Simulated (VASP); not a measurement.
# MoSeS in VASP: single point with PBEsol+D3(BJ)

Aim: the single point of MoSeS with PBEsol+D3(BJ).

Program: VASP 6.6.1. These are calculated values, not measurements. Logs are shortened: lines on timing, memory, paths and dates and some standing lists are left out, and cuts for length are marked.

### Step 1. The cell of the first run

The cell holds a slab with vacuum, 3 atoms: a = 3.176 Å, b = 3.176 Å, c = 27.645 Å, α = 90.00°, β = 90.00°, γ = 120.00°.

### Step 2. Single point, PBEsol+D3(BJ)

The input, INCAR:

```
PREC = Accurate
ENCUT = 400
EDIFF = 1E-6
ISMEAR = 0
SIGMA = 0.04
LREAL = F
LASPH = T
NELM = 120
ALGO = Normal
ISIF = 2
LWAVE = F
LCHARG = T
LDIPOL = T
IDIPOL = 3
DIPOL = 0.5 0.5 0.675
GGA = PS
IVDW = 12
LELF = T
LVHAR = T
LVACPOTAV = T
NBANDS = 20
GGA_COMPAT = F
NELMDL = -8
```

The input, KPOINTS:

```
Automatic mesh
0
Gamma
  12 12 1
```

The input, POSCAR:

```
MoSeS
1.0
    3.1756135791      0.0000000000      0.0000000000
   -1.5878067895      2.7501620321      0.0000000000
    0.0000000000      0.0000000000     27.6447234330
S Mo Se
1 1 1
Direct
    0.3333333333      0.6666666667      0.6168736528
    1.0000000000      0.0000000000      0.6735377448
    0.3333333333      0.6666666667      0.7351891465
```

Potentials or basis: VASP PAW PBE potentials, release 64 (S, Mo_sv, Se).

On the command line:

```
$ cat potpaw_PBE.64/S/POTCAR potpaw_PBE.64/Mo_sv/POTCAR potpaw_PBE.64/Se/POTCAR > POTCAR
$ mpirun -np 1 vasp_std > vasp.out
```

OUTCAR:

```text
PREC = Accurate
   ENCUT = 400
   EDIFF = 1E-6
   ISMEAR = 0
   LREAL = F
   LASPH = T
   NELM = 120
   ISIF = 2
   GGA = PS
   IVDW = 12
   NELMDL = -8
 IVDW          = 12

 ion  position               nearest neighbor table
   1  0.333  0.667  0.617-   2 2.41   2 2.41   2 2.41
   2  0.000  0.000  0.674-   1 2.41   1 2.41   1 2.41   3 2.50   3 2.50   3 2.50
   3  0.333  0.667  0.735-   2 2.50   2 2.50   2 2.50

  LATTYP: Found a hexagonal cell.
 ALAT       =     3.1756135791
 C/A-ratio  =     8.7053171755

  Lattice vectors:

 A1 = (   3.1756135791,   0.0000000000,   0.0000000000)
 A2 = (  -1.5878067895,   2.7501620321,   0.0000000000)
 A3 = (   0.0000000000,   0.0000000000,  27.6447234330)

Analysis of symmetry for initial positions (statically):
=====================================================================
 Subroutine PRICEL returns:
 Original cell was already a primitive cell.

 Routine SETGRP: Setting up the symmetry group for a
 hexagonal supercell.

 Subroutine GETGRP returns: Found  6 space group operations
 (whereof  6 operations were pure point group operations)
 out of a pool of 24 trial point group operations.

The static configuration has the point symmetry C_3v.

Analysis of symmetry for dynamics (positions and initial velocities):
=====================================================================
 Subroutine PRICEL returns:
 Original cell was already a primitive cell.

 Routine SETGRP: Setting up the symmetry group for a
 hexagonal supercell.

 Subroutine GETGRP returns: Found  6 space group operations
 (whereof  6 operations were pure point group operations)
 out of a pool of 24 trial point group operations.

The dynamic configuration has the point symmetry C_3v.

 Subroutine INISYM returns: Found  6 space group operations
 (whereof  6 operations are pure point group operations),
 and found     1 'primitive' translations

----------------------------------------------------------------------------------------

                                     Primitive cell

  volume of cell :     241.4339

  direct lattice vectors                    reciprocal lattice vectors
     3.175613579  0.000000000  0.000000000     0.314899775  0.181807470  0.000000000
    -1.587806790  2.750162032  0.000000000     0.000000000  0.363614939  0.000000000
[... 81 lines left out ...]
   EDIFF  = 0.1E-05   stopping-criterion for ELM
   LREAL  =      F    real-space projection
   EDIFFG = 0.1E-04   stopping-criterion for IOM
   NSW    =      0    number of steps for IOM
   IBRION =     -1    ionic relax: 0-MD 1-quasi-New 2-CG
   NFREE  =      0    steps in history (QN), initial steepest desc. (CG)
   ISIF   =      2    stress and relaxation
   ISYM   =      2    0-nonsym 1-usesym 2-fastsym
   POTIM  = 0.5000    time-step for ionic-motion
   TEBEG  =    0.0;   TEEND  =   0.0 temperature during run
   PSTRESS=    0.0 pullay stress
   NELECT =      26.0000    total number of electrons
   NUPDOWN=      -1.0000    fix difference up-down
   EMIN   =  10.00;   EMAX   =-10.00  energy-range for DOS
   EFERMI =   0.00;   METHOD = LEGACY
   ISMEAR =     0;   SIGMA  =   0.04  broadening in eV -4-tet -1-fermi 0-gaus
   EFERMI_NEDOS =   21; number of points for ismear=-14 and -15
   IALGO  =     38    algorithm
   IMIX   =      4    mixing-type and parameters
     AMIX     =   0.40;   BMIX     =  1.00
     AMIX_MAG =   1.60;   BMIX_MAG =  1.00
  volume/ion in A,a.u.               =      80.48       543.09
  Fermi-wavevector in a.u.,A,eV,Ry     =   0.778873  1.471856  8.253877  0.606643
  Thomas-Fermi vector in A             =   1.881859
   LORBIT       =      0    0 simple, 1 ext, 2 COOP (PROOUT), +10 PAW based schemes
   GGA     = PS    functional components
   LHFCALC =     F    Hartree Fock is set to
   AEXX    =    0.0000 exact exchange contribution
   IVDW    =    12    specifies the selected vdW correction
   LEPSILON=     F    determine dielectric tensor
   LRPA    =     F    only Hartree local field effects (RPA)
 non-spin polarized calculation
 Gauss-broadening in eV      SIGMA  =   0.04
  energy-cutoff  :      400.00
  volume of cell :      241.43
 maximum number of plane-waves:      4423
 NGX is ok and might be reduce to    24
   NGX = 11   NGY = 11   NGZ = 91

 number of electron      25.9999999 magnetization

 dipolmoment           0.000000      0.000000     -0.033041 electrons x Angstroem

 Free energy of the ion-electron system (eV)
  ---------------------------------------------------
  ext. energy  EPLUGINS =         0.00000000
  ---------------------------------------------------
  free energy    TOTEN  =       -22.46429674 eV

  energy without entropy =      -22.46429674  energy(sigma->0) =      -22.46429674

 E-fermi :  -2.4407     XC(G=0):  -2.9038

 val. band max:       -2.7828987993   @ k =   0.3333   0.3333   0.0000
 cond. band min:      -1.1160096806   @ k =   0.1667   0.1667   0.0000
 fundamental gap:      1.6668891187
 Fermi energy:        -2.4407362269

 k-point     1 :       0.0000    0.0000    0.0000
  band No.  band energies     occupation
      1     -63.4550      2.00000
      2     -37.6876      2.00000
      3     -37.4089      2.00000
      4     -37.4089      2.00000
      5     -17.2410      2.00000
      6     -15.8846      2.00000
[... 426 lines left out ...]
     19       4.3277      0.00000
     20       6.6126      0.00000

------------------------ aborting loop because EDIFF is reached ----------------------------------------

 Edisp (eV)   -0.80901

 E8    (eV) :    -0.5419

  FORCE on cell =-STRESS in cart. coord.  units (eV):
  Direction    XX          YY          ZZ          XY          YZ          ZX
  --------------------------------------------------------------------------------------
  -------------------------------------------------------------------------------------
  Total      -0.39287    -0.39287    -1.04104    -0.00000     0.00000    -0.00000
  in kB      -2.60713    -2.60713    -6.90847    -0.00000     0.00000    -0.00000
  external pressure =       -4.04 kB  Pullay stress =        0.00 kB

 VOLUME and BASIS-vectors are now :
 -----------------------------------------------------------------------------
  energy-cutoff  :      400.00
  volume of cell :      241.43
      direct lattice vectors                 reciprocal lattice vectors
     3.175613579  0.000000000  0.000000000     0.314899775  0.181807470  0.000000000
    -1.587806790  2.750162032  0.000000000     0.000000000  0.363614939  0.000000000
     0.000000000  0.000000000 27.644723433     0.000000000  0.000000000  0.036173268

 POSITION                                       TOTAL-FORCE (eV/Angst)
 -----------------------------------------------------------------------------------
     -0.00000      1.83344     17.05330        -0.000000      0.000000      0.579819
      0.00000      0.00000     18.61976         0.000000      0.000000     -0.570590
     -0.00000      1.83344     20.32410        -0.000000     -0.000000     -0.009229
 -----------------------------------------------------------------------------------
    total drift:                                0.000000     -0.000000      0.000056

  FREE ENERGIE OF THE ION-ELECTRON SYSTEM (eV)
  ---------------------------------------------------
  free  energy   TOTEN  =       -23.2733030867 eV

  energy  without entropy=      -23.2733030867  energy(sigma->0) =      -23.27330309

 vacuum level on the upper side and lower side of the slab         2.472         3.157
```

OSZICAR:

```text
N       E                     dE             d eps       ncg     rms          rms(c)
DAV:   1     0.126103864724E+03    0.12610E+03   -0.11705E+04  1056   0.798E+02
DAV:   2    -0.132921962131E+02   -0.13940E+03   -0.13608E+03  1044   0.194E+02
DAV:   3    -0.236147991495E+02   -0.10323E+02   -0.10267E+02  1064   0.480E+01
[... 19 lines left out ...]
DAV:  23    -0.224642747383E+02   -0.10561E-04   -0.14276E-07   724   0.132E-03    0.166E-03
DAV:  24    -0.224642908515E+02   -0.16113E-04   -0.58144E-07   708   0.201E-03    0.533E-04
DAV:  25    -0.224642946444E+02   -0.37929E-05   -0.85705E-08   704   0.875E-04    0.323E-04
DAV:  26    -0.224642962704E+02   -0.16260E-05   -0.32007E-08   616   0.489E-04    0.213E-04
DAV:  27    -0.224642967402E+02   -0.46983E-06   -0.74635E-09   544   0.260E-04
   1 F= -.23273303E+02 E0= -.23273303E+02  d E =-.522336E-35
```

Run time: 2.1 min. Hardware: 1 thread of Intel Xeon 8259CL, shared host; peak memory 0.32 GiB.

What came out:

- Free energy: -23.2733 eV
- Largest force: 0.580 eV/Å
- Band gap on the k mesh: 1.67 eV (least direct gap 1.82 eV)
- Dispersion energy per atom: -0.270 eV

Forces in eV/Å, atoms in the order of the input:
```
S    0.000  0.000  0.580
Mo   0.000  0.000 -0.571
Se   0.000  0.000 -0.009
```

Levels at points of the mesh, in eV from the valence-band top:
| k point | band 10 | band 11 | band 12 | band 13 | band 14 | band 15 | band 16 | band 17 |
| --- | --- | --- | --- | --- | --- | --- | --- | --- |
| (0.00, 0.00, 0.00) | -2.13 | -1.08 | -1.08 | -0.30 | 2.92 | 2.92 | 3.37 | 3.37 |
| (0.50, 0.00, 0.00) | -2.93 | -2.07 | -0.71 | -0.59 | 2.33 | 2.67 | 3.76 | 4.31 |

Caveat: the PAW data sets were made with another functional, which shifts forces and pressure a little.
